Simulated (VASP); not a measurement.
# Hf in VASP: a series of runs

Hf is run at these levels: PBEsol; tasks: electric field gradients.

Program: VASP 6.6.1. These are calculated values, not measurements. Logs are shortened: lines on timing, memory, paths and dates and some standing lists are left out, and cuts for length are marked.

**1. The cell of the first run**

The structure is trigonal, space group R-3m (No. 166). Conventional cell: a = 3.108 Å, b = 3.108 Å, c = 7.844 Å, α = 90.00°, β = 90.00°, γ = 120.00°. Within 4.1 Å of Hf (site symmetry -3m) lie 12 Hf at 3.11 to 3.17 Å.

**2. Electric field gradients, PBEsol (equal xy, yz and zx shear strains of +2 %)**

INCAR

```
SYSTEM = Hf
PREC = Accurate
ENCUT = 400
EDIFF = 1E-8
ISMEAR = -1
SIGMA = 0.03
LREAL = .FALSE.
LASPH = .TRUE.
NELM = 120
ALGO = Normal
ISIF = 2
LWAVE = .FALSE.
LCHARG = .FALSE.
GGA = PS
LEFG = .TRUE.
NBANDS = 11
GGA_COMPAT = .FALSE.
```

KPOINTS

```
Automatic mesh
0
G
  16 16 16
  0 0 0
```

POSCAR

```
Hf
1.0
    0.0444000000      2.2422000000      2.2422000000
    2.2422000000      0.0444000000      2.2422000000
    2.2422000000      2.2422000000      0.0444000000
Hf
1
Direct
    0.0000000000      0.0000000000      0.0000000000
```

Potentials or basis: VASP PAW PBE potentials, release 64 (Hf_pv).

Run with:

```
$ cat potpaw_PBE.64/Hf_pv/POTCAR > POTCAR
$ mpirun -np 1 vasp_std > vasp.out
```

OUTCAR:

```text
SYSTEM = Hf
   PREC = Accurate
   ENCUT = 400
   EDIFF = 1E-8
   ISMEAR = -1
   LREAL = .FALSE.
   LASPH = .TRUE.
   NELM = 120
   ISIF = 2
   GGA = PS

 ion  position               nearest neighbor table
   1  0.000  0.000  0.000-

  LATTYP: Found a trigonal (rhomboedric) cell.
 ALAT       =     3.1712604813
 COS(alpha) =     0.5197000882

  Lattice vectors:

 A1 = (   0.0444000000,   2.2422000000,   2.2422000000)
 A2 = (   2.2422000000,   0.0444000000,   2.2422000000)
 A3 = (   2.2422000000,   2.2422000000,   0.0444000000)

Analysis of symmetry for initial positions (statically):
=====================================================================
 Subroutine PRICEL returns:
 Original cell was already a primitive cell.

 Routine SETGRP: Setting up the symmetry group for a
 trigonal (rhombohedral) supercell.

 Subroutine GETGRP returns: Found 12 space group operations
 (whereof 12 operations were pure point group operations)
 out of a pool of 12 trial point group operations.

The static configuration has the point symmetry D_3d.

Analysis of symmetry for dynamics (positions and initial velocities):
=====================================================================
 Subroutine PRICEL returns:
 Original cell was already a primitive cell.

 Routine SETGRP: Setting up the symmetry group for a
 trigonal (rhombohedral) supercell.

 Subroutine GETGRP returns: Found 12 space group operations
 (whereof 12 operations were pure point group operations)
 out of a pool of 12 trial point group operations.

The dynamic configuration has the point symmetry D_3d.

 Subroutine INISYM returns: Found 12 space group operations
 (whereof 12 operations are pure point group operations),
 and found     1 'primitive' translations

----------------------------------------------------------------------------------------

                                     Primitive cell

  volume of cell :      21.8756

  direct lattice vectors                    reciprocal lattice vectors
     0.044400000  2.242200000  2.242200000    -0.229730622  0.225269833  0.225269833
     2.242200000  0.044400000  2.242200000     0.225269833 -0.229730622  0.225269833
     2.242200000  2.242200000  0.044400000     0.225269833  0.225269833 -0.229730622

  length of vectors
     3.171260481  3.171260481  3.171260481     0.392771122  0.392771122  0.392771122

  position of ions in fractional coordinates (direct lattice)
     0.000000000  0.000000000  0.000000000

  ion indices of the primitive-cell ions
   primitive index   ion index
                 1           1

----------------------------------------------------------------------------------------

 KPOINTS: Automatic mesh

Automatic generation of k-mesh.
 Grid dimensions read from file:
 generate k-points for:   16   16   16

 Generating k-lattice:

  Cartesian coordinates                     Fractional coordinates (reciprocal lattice)
    -0.014358164  0.014079365  0.014079365     0.062500000  0.000000000  0.000000000
     0.014079365 -0.014358164  0.014079365     0.000000000  0.062500000  0.000000000
     0.014079365  0.014079365 -0.014358164     0.000000000  0.000000000  0.062500000

  Length of vectors
     0.024548195  0.024548195  0.024548195

  Shift w.r.t. Gamma in fractional coordinates (k-lattice)
     0.000000000  0.000000000  0.000000000

 Subroutine IBZKPT returns following result:
 ===========================================

 Found    417 irreducible k-points:

 Following reciprocal coordinates:
            Coordinates               Weight
  0.000000  0.000000  0.000000      1.000000
  0.062500  0.000000  0.000000      6.000000
  0.125000  0.000000  0.000000      6.000000
  0.187500 -0.000000 -0.000000      6.000000
  0.250000  0.000000  0.000000      6.000000
  0.312500  0.000000  0.000000      6.000000
[... 16 lines left out ...]
 -0.125000  0.062500  0.000000     12.000000
 -0.062500  0.062500  0.000000      6.000000
 [... further k-points ...]
   k-points           NKPTS =    417   k-points in BZ     NKDIM =    417   number of bands    NBANDS=     11
   number of dos      NEDOS =    301   number of ions     NIONS =      1
   total plane-waves  NPLWV =  13824
   dimension x,y,z NGX =    24 NGY =   24 NGZ =   24
   dimension x,y,z NGXF=    48 NGYF=   48 NGZF=   48
   ions per type =               1
   NGX,Y,Z   is equivalent  to a cutoff of  12.58, 12.58, 12.58 a.u.
   NGXF,Y,Z  is equivalent  to a cutoff of  25.16, 25.16, 25.16 a.u.
 SYSTEM =  Hf
   PREC   = accura    normal or accurate (medium, high low for compatibility)
   ISTART =      0    job   : 0-new  1-cont  2-samecut
   ICHARG =      2    charge: 1-file 2-atom 10-const
   ISPIN  =      1    spin polarized calculation?
   LNONCOLLINEAR =      F non collinear calculations
   LSORBIT =      F    spin-orbit coupling
   LASPH  =      T    aspherical Exc in radial PAW
   ENCUT  =  400.0 eV  29.40 Ry    5.42 a.u.   5.17  5.17  5.17*2*pi/ulx,y,z
   NELM   =    120;   NELMIN=  2; NELMDL= -5     # of ELM steps
   EDIFF  = 0.1E-07   stopping-criterion for ELM
   LREAL  =      F    real-space projection
   EDIFFG = 0.1E-06   stopping-criterion for IOM
   NSW    =      0    number of steps for IOM
   IBRION =     -1    ionic relax: 0-MD 1-quasi-New 2-CG
   NFREE  =      0    steps in history (QN), initial steepest desc. (CG)
   ISIF   =      2    stress and relaxation
   ISYM   =      2    0-nonsym 1-usesym 2-fastsym
   POTIM  = 0.5000    time-step for ionic-motion
   TEBEG  =    0.0;   TEEND  =   0.0 temperature during run
   PSTRESS=    0.0 pullay stress
   NELECT =      10.0000    total number of electrons
   NUPDOWN=      -1.0000    fix difference up-down
   EMIN   =  10.00;   EMAX   =-10.00  energy-range for DOS
   EFERMI =   0.00;   METHOD = LEGACY
   ISMEAR =    -1;   SIGMA  =   0.03  broadening in eV -4-tet -1-fermi 0-gaus
   EFERMI_NEDOS =   21; number of points for ismear=-14 and -15
   IALGO  =     38    algorithm
   IMIX   =      4    mixing-type and parameters
     AMIX     =   0.40;   BMIX     =  1.00
     AMIX_MAG =   1.60;   BMIX_MAG =  1.00
  volume/ion in A,a.u.               =      21.88       147.62
  Fermi-wavevector in a.u.,A,eV,Ry     =   1.261116  2.383164 21.638887  1.590413
  Thomas-Fermi vector in A             =   2.394591
   LORBIT       =      0    0 simple, 1 ext, 2 COOP (PROOUT), +10 PAW based schemes
   GGA     = PS    functional components
   LHFCALC =     F    Hartree Fock is set to
   AEXX    =    0.0000 exact exchange contribution
   IVDW    =     0    specifies the selected vdW correction
   LEPSILON=     F    determine dielectric tensor
   LRPA    =     F    only Hartree local field effects (RPA)
 non-spin polarized calculation
  energy-cutoff  :      400.00
  volume of cell :       21.88
 maximum number of plane-waves:       407
 NGX is ok and might be reduce to    24

 number of electron      10.0000002 magnetization

 Free energy of the ion-electron system (eV)
  ---------------------------------------------------
  ext. energy  EPLUGINS =         0.00000000
  ---------------------------------------------------
  free energy    TOTEN  =       -10.42630609 eV

  energy without entropy =      -10.42079435  energy(sigma->0) =      -10.42355022

 E-fermi :   4.7392     XC(G=0): -11.4954

 val. band max:        4.7379796482   @ k =  -0.3750   0.1250   0.0000
 cond. band min:       4.7430594525   @ k =   0.5000   0.2500   0.1250
 fundamental gap:      0.0050798043
 Fermi energy:         4.7392152198

 k-point     1 :       0.0000    0.0000    0.0000
  band No.  band energies     occupation
      1     -25.1753      2.00000
      2     -25.1254      2.00000
      3     -25.1254      2.00000
      4      -2.5555      2.00000
      5       5.8212      0.00000
      6       6.2844      0.00000
      7       6.2844      0.00000
      8       9.0165      0.00000
      9       9.0165      0.00000
     10      16.1735      0.00000
     11      17.8654      0.00000

 k-point     2 :       0.0625    0.0000    0.0000
  band No.  band energies     occupation
      1     -25.1852      2.00000
      2     -25.1568      2.00000
      3     -25.1307      2.00000
      4      -2.4122      2.00000
      5       5.8632      0.00000
      6       6.1580      0.00000
      7       6.3640      0.00000
      8       8.9262      0.00000
      9       8.9361      0.00000
     10      16.4981      0.00000
     11      17.8648      0.00000
[... 295 lines left out ...]
 k-point    24 :      -0.0625    0.0625    0.0000
  band No.  band energies     occupation
      1     -25.2186      2.00000
      2     -25.1863      2.00000
      3     -25.1442      2.00000
      4      -2.1756      2.00000
      5       5.8791      0.00000
      6       6.0160      0.00000
      7       6.4987      0.00000
      8       8.6215      0.00000
      9       8.9786      0.00000
     10      17.0122      0.00000
     11      17.8636      0.00000

 [... further k-points ...]

------------------------ aborting loop because EDIFF is reached ----------------------------------------

  FORCE on cell =-STRESS in cart. coord.  units (eV):
  Direction    XX          YY          ZZ          XY          YZ          ZX
  --------------------------------------------------------------------------------------
  -------------------------------------------------------------------------------------
  Total       -0.2717547     -0.2717547     -0.2717547     -0.1610763     -0.1610763     -0.1610763
  in kB      -19.9034388    -19.9034388    -19.9034388    -11.7973011    -11.7973011    -11.7973011
  external PRESSURE =     -19.9034388 kB  Pullay stress =       0.0000000 kB

 VOLUME and BASIS-vectors are now :
 -----------------------------------------------------------------------------
  energy-cutoff  :      400.00
  volume of cell :       21.88
      direct lattice vectors                 reciprocal lattice vectors
     0.044400000  2.242200000  2.242200000    -0.229730622  0.225269833  0.225269833
     2.242200000  0.044400000  2.242200000     0.225269833 -0.229730622  0.225269833
     2.242200000  2.242200000  0.044400000     0.225269833  0.225269833 -0.229730622

 POSITION                                       TOTAL-FORCE (eV/Angst)
 -----------------------------------------------------------------------------------
      0.00000      0.00000      0.00000        -0.000000      0.000000     -0.000000
 -----------------------------------------------------------------------------------
    total drift:                                0.000000      0.000000      0.000000

  FREE ENERGIE OF THE ION-ELECTRON SYSTEM (eV)
  ---------------------------------------------------
  free  energy   TOTEN  =       -10.4263060883 eV

  energy  without entropy=      -10.4207943502  energy(sigma->0) =      -10.42355022

 Electric field gradients (V/A^2)
---------------------------------------------------------------------
 ion       V_xx      V_yy      V_zz      V_xy      V_xz      V_yz
---------------------------------------------------------------------
   1      -0.000    -0.000     0.000   -22.178   -22.178   -22.178
---------------------------------------------------------------------

 Electric field gradients after diagonalization (V/A^2)
 (convention: |V_zz| > |V_xx| > |V_yy|)
----------------------------------------------------------------------
 ion       V_xx      V_yy      V_zz     asymmetry (V_yy - V_xx)/ V_zz
----------------------------------------------------------------------
   1      22.178    22.178   -44.357       0.000
----------------------------------------------------------------------

           NMR quadrupolar parameters

 Cq : quadrupolar parameter    Cq=e*Q*V_zz/h
 eta: asymmetry parameters     (V_yy - V_xx)/ V_zz
 Q  : nuclear electric quadrupole moment in mb (millibarn)
----------------------------------------------------------------------
 ion       Cq(MHz)       eta       Q (mb)
----------------------------------------------------------------------
   1      -0.107       0.000       1.000
----------------------------------------------------------------------
```

Run time: 49 s. Hardware: 1 thread of Intel Xeon (Emerald Rapids), shared host; peak memory 0.19 GiB.

Results:

```
Free energy                             : -10.4263 eV
Pressure                                : -2.0 GPa
Band gap on the k mesh                  : zero (bands 5 and 6 overlap by 1.56 eV)
Largest electric field gradient by atom : Hf -44.4 V/Å²
```

Stress tensor (GPa, compression positive):
```
-1.99 -1.18 -1.18
-1.18 -1.99 -1.18
-1.18 -1.18 -1.99
```

Electric field gradients, principal values (V/Å²):
```csv
atom,least,middle,greatest (by size)
1 Hf,22.178,22.178,-44.357
```

Caveat: the cell differs from its parent crystal (equal xy, yz and zx shear strains of +2 %); without QUAD_EFG the Cq values of the log hold for a quadrupole moment of 1 mb, not for the nuclei; the PAW data sets were made with another functional, which shifts forces and pressure a little; spin-orbit coupling is left out, which moves the levels of the heavy elements.

(Continued in part 2 of 3.)
